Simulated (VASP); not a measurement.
# Al in VASP: single point with PBE

Aim: the single point of Al with PBE.

Everything below comes from runs of VASP 6.6.1. Logs are shortened: lines on timing, memory, paths and dates and some standing lists are left out, and cuts for length are marked.

## (1) The cell of the first run

The cell holds a slab with vacuum, 3 atoms: a = 3.003 Å, b = 3.003 Å, c = 21.970 Å, α = 90.00°, β = 90.00°, γ = 90.00°.

## (2) Single point, PBE

The input, INCAR:

```
PREC = Accurate ; ENCUT = 400
EDIFF = 1E-6 ; ISMEAR = 1
SIGMA = 0.1 ; LREAL = False
LASPH = True ; NELM = 120
ALGO = Normal ; ISIF = 2
LWAVE = False ; LCHARG = False
LDIPOL = True ; IDIPOL = 3
DIPOL = 0.5 0.5 0.641 ; GGA = PE
NBANDS = 12 ; GGA_COMPAT = False
NELMDL = -8
```

The input, KPOINTS:

```
Automatic mesh
0
Gamma
  12 12 1
```

The input, POSCAR:

```
Al
1.0
    3.0028735207      0.0000000000      0.0000000000
    0.0000000000      3.0028735207      0.0000000000
    0.0000000000      0.0000000000     21.9696888361
Al
3
Direct
    0.5000000000      0.5000000000      0.5568680394
    0.0000000000      0.0000000000      0.6391179519
    0.5000000000      0.5000000000      0.7255296725
```

Potentials or basis: VASP PAW PBE potentials, release 64 (Al).

On the command line:

```sh
cat potpaw_PBE.64/Al/POTCAR > POTCAR
mpirun -np 1 vasp_std > vasp.out
```

OUTCAR:

```text
PREC = Accurate
   ENCUT = 400
   EDIFF = 1E-6
   ISMEAR = 1
   LREAL = False
   LASPH = True
   NELM = 120
   ISIF = 2
   GGA = PE
   NELMDL = -8

 ion  position               nearest neighbor table
   1  0.500  0.500  0.557-   2 2.79   2 2.79   2 2.79   2 2.79
   2  0.000  0.000  0.639-   1 2.79   1 2.79   1 2.79   1 2.79   3 2.85   3 2.85   3 2.85   3 2.85

   3  0.500  0.500  0.726-   2 2.85   2 2.85   2 2.85   2 2.85

  LATTYP: Found a simple tetragonal cell.
 ALAT       =     3.0028735207
 C/A-ratio  =     7.3162218404

  Lattice vectors:

 A1 = (   3.0028735207,   0.0000000000,   0.0000000000)
 A2 = (   0.0000000000,   3.0028735207,   0.0000000000)
 A3 = (   0.0000000000,   0.0000000000,  21.9696888361)

Analysis of symmetry for initial positions (statically):
=====================================================================
 Subroutine PRICEL returns:
 Original cell was already a primitive cell.

 Routine SETGRP: Setting up the symmetry group for a
 simple tetragonal supercell.

 Subroutine GETGRP returns: Found  8 space group operations
 (whereof  8 operations were pure point group operations)
 out of a pool of 16 trial point group operations.

The static configuration has the point symmetry C_4v.

Analysis of symmetry for dynamics (positions and initial velocities):
=====================================================================
 Subroutine PRICEL returns:
 Original cell was already a primitive cell.

 Routine SETGRP: Setting up the symmetry group for a
 simple tetragonal supercell.

 Subroutine GETGRP returns: Found  8 space group operations
 (whereof  8 operations were pure point group operations)
 out of a pool of 16 trial point group operations.

The dynamic configuration has the point symmetry C_4v.

 Subroutine INISYM returns: Found  8 space group operations
 (whereof  8 operations are pure point group operations),
 and found     1 'primitive' translations

----------------------------------------------------------------------------------------

                                     Primitive cell

  volume of cell :     198.1062

  direct lattice vectors                    reciprocal lattice vectors
     3.002873521  0.000000000  0.000000000     0.333014359  0.000000000  0.000000000
     0.000000000  3.002873521  0.000000000     0.000000000  0.333014359  0.000000000
     0.000000000  0.000000000 21.969688836     0.000000000  0.000000000  0.045517258

  length of vectors
     3.002873521  3.002873521 21.969688836     0.333014359  0.333014359  0.045517258

  position of ions in fractional coordinates (direct lattice)
     0.500000000  0.500000000  0.556868039
     0.000000000  0.000000000  0.639117952
     0.500000000  0.500000000  0.725529673

  ion indices of the primitive-cell ions
   primitive index   ion index
                 1           1
                 2           2
                 3           3

----------------------------------------------------------------------------------------

 KPOINTS: Automatic mesh

Automatic generation of k-mesh.
 Grid dimensions read from file:
 generate k-points for:   12   12    1

 Generating k-lattice:

  Cartesian coordinates                     Fractional coordinates (reciprocal lattice)
     0.027751197  0.000000000  0.000000000     0.083333333  0.000000000  0.000000000
     0.000000000  0.027751197  0.000000000     0.000000000  0.083333333  0.000000000
     0.000000000  0.000000000  0.045517258     0.000000000  0.000000000  1.000000000

  Length of vectors
     0.027751197  0.027751197  0.045517258

  Shift w.r.t. Gamma in fractional coordinates (k-lattice)
     0.000000000  0.000000000  0.000000000

 Subroutine IBZKPT returns following result:
 ===========================================

 Found     28 irreducible k-points:

 Following reciprocal coordinates:
            Coordinates               Weight
  0.000000  0.000000  0.000000      1.000000
  0.083333  0.000000  0.000000      4.000000
  0.166667  0.000000  0.000000      4.000000
  0.250000  0.000000  0.000000      4.000000
  0.333333  0.000000  0.000000      4.000000
  0.416667  0.000000  0.000000      4.000000
[... 16 lines left out ...]
  0.333333  0.333333  0.000000      4.000000
  0.416667  0.333333  0.000000      8.000000
 [... further k-points ...]
   k-points           NKPTS =     28   k-points in BZ     NKDIM =     28   number of bands    NBANDS=     12
   number of dos      NEDOS =    301   number of ions     NIONS =      3
   total plane-waves  NPLWV =  57600
   dimension x,y,z NGX =    20 NGY =   20 NGZ =  144
   dimension x,y,z NGXF=    40 NGYF=   40 NGZF=  288
   ions per type =               3
   NGX,Y,Z   is equivalent  to a cutoff of  11.07, 11.07, 10.90 a.u.
   NGXF,Y,Z  is equivalent  to a cutoff of  22.14, 22.14, 21.79 a.u.
 SYSTEM =  unknown system
   PREC   = accura    normal or accurate (medium, high low for compatibility)
   ISTART =      0    job   : 0-new  1-cont  2-samecut
   ICHARG =      2    charge: 1-file 2-atom 10-const
   ISPIN  =      1    spin polarized calculation?
   LNONCOLLINEAR =      F non collinear calculations
   LSORBIT =      F    spin-orbit coupling
   LASPH  =      T    aspherical Exc in radial PAW
   ENCUT  =  400.0 eV  29.40 Ry    5.42 a.u.   4.90  4.90 35.83*2*pi/ulx,y,z
   NELM   =    120;   NELMIN=  2; NELMDL= -8     # of ELM steps
   EDIFF  = 0.1E-05   stopping-criterion for ELM
   LREAL  =      F    real-space projection
   EDIFFG = 0.1E-04   stopping-criterion for IOM
   NSW    =      0    number of steps for IOM
   IBRION =     -1    ionic relax: 0-MD 1-quasi-New 2-CG
   NFREE  =      0    steps in history (QN), initial steepest desc. (CG)
   ISIF   =      2    stress and relaxation
   ISYM   =      2    0-nonsym 1-usesym 2-fastsym
   POTIM  = 0.5000    time-step for ionic-motion
   TEBEG  =    0.0;   TEEND  =   0.0 temperature during run
   PSTRESS=    0.0 pullay stress
   NELECT =       9.0000    total number of electrons
   NUPDOWN=      -1.0000    fix difference up-down
   EMIN   =  10.00;   EMAX   =-10.00  energy-range for DOS
   EFERMI =   0.00;   METHOD = LEGACY
   ISMEAR =     1;   SIGMA  =   0.10  broadening in eV -4-tet -1-fermi 0-gaus
   EFERMI_NEDOS =   21; number of points for ismear=-14 and -15
   IALGO  =     38    algorithm
   IMIX   =      4    mixing-type and parameters
     AMIX     =   0.40;   BMIX     =  1.00
     AMIX_MAG =   1.60;   BMIX_MAG =  1.00
  volume/ion in A,a.u.               =      66.04       445.63
  Fermi-wavevector in a.u.,A,eV,Ry     =   0.584148  1.103880  4.642703  0.341229
  Thomas-Fermi vector in A             =   1.629729
   LORBIT       =      0    0 simple, 1 ext, 2 COOP (PROOUT), +10 PAW based schemes
   GGA     = PE    functional components
   LHFCALC =     F    Hartree Fock is set to
   AEXX    =    0.0000 exact exchange contribution
   IVDW    =     0    specifies the selected vdW correction
   LEPSILON=     F    determine dielectric tensor
   LRPA    =     F    only Hartree local field effects (RPA)
 non-spin polarized calculation
 Methfessel and Paxton  Order N= 1 SIGMA  =   0.10
  energy-cutoff  :      400.00
  volume of cell :      198.11
 maximum number of plane-waves:      3634
 NGX is ok and might be reduce to    20

 dipolmoment           0.000000      0.000000      0.000559 electrons x Angstroem

 number of electron       9.0000000 magnetization

 dipolmoment           0.000000      0.000000     -0.000357 electrons x Angstroem

 Free energy of the ion-electron system (eV)
  ---------------------------------------------------
  ext. energy  EPLUGINS =         0.00000000
  ---------------------------------------------------
  free energy    TOTEN  =        -9.99942552 eV

  energy without entropy =       -9.99708392  energy(sigma->0) =       -9.99864498

 E-fermi :  -1.2686     XC(G=0):  -3.5508

 val. band max:       -1.2687067432   @ k =   0.1667   0.1667   0.0000
 cond. band min:      -1.2580981433   @ k =   0.5000   0.1667   0.0000
 fundamental gap:      0.0106085999
 Fermi energy:        -1.2685690444

 k-point     1 :       0.0000    0.0000    0.0000
  band No.  band energies     occupation
      1     -11.2410      2.00000
      2      -8.6672      2.00000
      3      -5.0653      2.00000
      4      -2.0902      2.00000
      5       1.6225      0.00000
      6       2.8096      0.00000
      7       3.0948      0.00000
      8       3.6641      0.00000
      9       3.6641      0.00000
     10       4.0242      0.00000
     11       4.2773      0.00000
     12       4.4255      0.00000

 k-point     2 :       0.0833    0.0000    0.0000
  band No.  band energies     occupation
      1     -11.1276      2.00000
      2      -8.5553      2.00000
      3      -4.9551      2.00000
      4      -1.9866      2.00000
      5       1.6224      0.00000
      6       1.8916      0.00000
      7       2.9235      0.00000
      8       3.2123      0.00000
      9       3.7628      0.00000
     10       4.2029      0.00000
     11       4.3827      0.00000
     12       4.5398      0.00000

 k-point     3 :       0.1667    0.0000    0.0000
  band No.  band energies     occupation
      1     -10.7879      2.00000
      2      -8.2203      2.00000
      3      -4.6257      2.00000
      4      -1.6800      2.00000
      5      -0.3492     -0.00000
      6       2.0875      0.00000
      7       2.1420      0.00000
      8       3.2678      0.00000
      9       3.5543      0.00000
     10       4.0591      0.00000
     11       4.6946      0.00000
     12       4.8825      0.00000
[... 286 lines left out ...]
 k-point    23 :       0.3333    0.3333    0.0000
  band No.  band energies     occupation
      1      -7.6571      2.00000
      2      -5.1319      2.00000
      3      -2.9250      2.00000
      4      -1.8096      2.00000
      5      -1.6116      2.00001
      6      -0.5054     -0.00000
      7       0.4065     -0.00000
      8       1.6679      0.00000
      9       2.7966      0.00000
     10       3.0686      0.00000
     11       4.0247      0.00000
     12       4.9551      0.00000

 k-point    24 :       0.4167    0.3333    0.0000
  band No.  band energies     occupation
      1      -6.6689      2.00000
      2      -4.1604      2.00000
      3      -4.1009      2.00000
      4      -1.6452      2.00000
      5      -1.2831      1.24246
      6      -0.7040     -0.00000
      7       1.0343      0.00000
      8       1.2289      0.00000
      9       2.0042      0.00000
     10       2.3968      0.00000
     11       3.5228      0.00000
     12       4.4122      0.00000

 [... further k-points ...]

------------------------ aborting loop because EDIFF is reached ----------------------------------------

 vacuum level on the upper side and lower side of the slab       (xc-potential included)        -0.228        -0.224

  FORCE on cell =-STRESS in cart. coord.  units (eV):
  Direction    XX          YY          ZZ          XY          YZ          ZX
  --------------------------------------------------------------------------------------
  -------------------------------------------------------------------------------------
  Total       -1.9798358     -1.9798358      0.4965637      0.0000000      0.0000000      0.0000000
  in kB      -16.0118592    -16.0118592      4.0159430      0.0000000      0.0000000      0.0000000
  external PRESSURE =      -9.3359251 kB  Pullay stress =       0.0000000 kB

 VOLUME and BASIS-vectors are now :
 -----------------------------------------------------------------------------
  energy-cutoff  :      400.00
  volume of cell :      198.11
      direct lattice vectors                 reciprocal lattice vectors
     3.002873521  0.000000000  0.000000000     0.333014359  0.000000000  0.000000000
     0.000000000  3.002873521  0.000000000     0.000000000  0.333014359  0.000000000
     0.000000000  0.000000000 21.969688836     0.000000000  0.000000000  0.045517258

 POSITION                                       TOTAL-FORCE (eV/Angst)
 -----------------------------------------------------------------------------------
      1.50144      1.50144     12.23422        -0.000000     -0.000000     -0.254425
      0.00000      0.00000     14.04122         0.000000      0.000000      0.231831
      1.50144      1.50144     15.93966         0.000000     -0.000000      0.022595
 -----------------------------------------------------------------------------------
    total drift:                               -0.000000      0.000000      0.000007

  FREE ENERGIE OF THE ION-ELECTRON SYSTEM (eV)
  ---------------------------------------------------
  free  energy   TOTEN  =        -9.9994255158 eV

  energy  without entropy=       -9.9970839202  energy(sigma->0) =       -9.99864498

 vacuum level on the upper side and lower side of the slab         2.899         2.901
```

Run time: 37 s. Hardware: 1 thread of Intel Xeon 8481C, shared host; peak memory 0.23 GiB.

What came out:

```
Free energy            : -9.9994 eV
Largest force          : 0.254 eV/Å
Band gap on the k mesh : zero (an odd number of electrons rules out a gap without spin polarisation)
```

Forces on the atoms (eV/Å):
```
Al   0.000  0.000 -0.254
Al   0.000  0.000  0.232
Al   0.000  0.000  0.023
```

Levels at points of the mesh, in eV from the Fermi level:
```tsv
k point	band 1	band 2	band 3	band 4	band 5	band 6	band 7	band 8
(0.00, 0.00, 0.00)	-9.97	-7.40	-3.80	-0.82	2.89	4.08	4.36	4.93
(0.50, 0.00, 0.00)	-6.04	-5.85	-3.60	-3.25	-0.42	0.82	2.44	3.86
(0.50, 0.50, 0.00)	-2.50	-2.50	-1.67	-1.15	-0.08	-0.08	0.87	1.33
```
